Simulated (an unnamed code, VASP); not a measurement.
**ZnSe: VASP beside the unnamed code**

INCAR

```
SYSTEM = ZnSe
PREC = Accurate
ENCUT = 500
EDIFF = 1E-7
ISMEAR = -1
SIGMA = 0.1
LREAL = .False.
LASPH = .True.
NELM = 120
ALGO = Normal
ISIF = 3
LWAVE = .False.
LCHARG = .False.
GGA = PE
IBRION = 2
NSW = 60
EDIFFG = -0.01
GGA_COMPAT = .False.
NELMIN = 4
```

KPOINTS

```
regular mesh
0
Gamma
  5 5 5
  0 0 0
```

File POSCAR:

```
ZnSe
1.0
    3.5817050000      0.0000000000      0.0000000000
    0.0000000000      3.5817050000      0.0000000000
    0.0000000000      0.0000000000      3.5817050000
Zn Se
1 1
Direct
    0.5000000000      0.5000000000      0.5000000000
    0.0000000000      0.0000000000      0.0000000000
```

Input for the unnamed code:

```yaml
crystal:
  lattice:
    - [3.581705, 0.0, 0.0]
    - [0.0, 3.581705, 0.0]
    - [0.0, 0.0, 3.581705]
  atoms:
    - { symbol: Zn, position: [0.5, 0.5, 0.5] }
    - { symbol: Se, position: [0.0, 0.0, 0.0] }
  symmetry: { tolerance: 0.0003 }
kpoints:
  mp_grid: { grid: [5, 5, 5], shift: [0, 0, 0] }
magnetization:
  spin_polarized: false
scf:
  occupations: { method: fermi_dirac }
hamiltonian:
  pseudopotentials: { kind: paw }
  xc: pbe
basis:
  ecutwfc: 420
output:
  forces: true
  stress: true
  eigenvalues: true
relax:
  max_steps: 40
  cell: {}
```

Alike in both runs: task relaxation of cell and atoms; functional PBE; k mesh 5 × 5 × 5; no spin polarisation.

|  | VASP | unnamed code |
| --- | --- | --- |
| version | VASP 6.6.1 | unnamed code |
| potentials or method | VASP PAW PBE potentials, release 64 (Zn, Se), cutoff 500 eV | PAW plane waves |
| occupations | fermi-dirac, width 0.1 eV | fermi-dirac |
| valence electrons in the cell | 18 | 28 |

The unnamed code gave:

```
gap on the k mesh at the Fermi level, each at its own relaxed structure (eV) : none
relaxed volume (Å³/atom)                                                     : 18.59
relaxed cell length with the largest relative difference (Å)                 : 3.338
```

**Question.** Which values does VASP return?

**Answer.** gap on the k mesh at the Fermi level, each at its own relaxed structure (eV): none; relaxed volume (Å³/atom): 18.62; relaxed cell length with the largest relative difference (Å): 3.340.

A gap of «none» marks a metal or a gap that the smearing closes. VASP's potentials hold 18 valence electrons a cell and the unnamed code's 28, so a difference there can come from the potentials and not from the codes.

Noted on VASP's run: the volume moved by over 15 %.

Cost of the runs:

- unnamed code: 2.6 s of wall time on 1 thread of an Intel Xeon 6975P-C (Granite Rapids), started by `dft run input.yaml --threads 1 --pin off --max-ram 2560MiB --backend cpu --events-out ev --progress --plain --runs-dir out`.

Each time is that of a single run on a host shared with other jobs, which can slow it. The unnamed code's time covers its whole relaxation, of 6 steps. The unnamed code was a development build. These times show the scale of the cost.
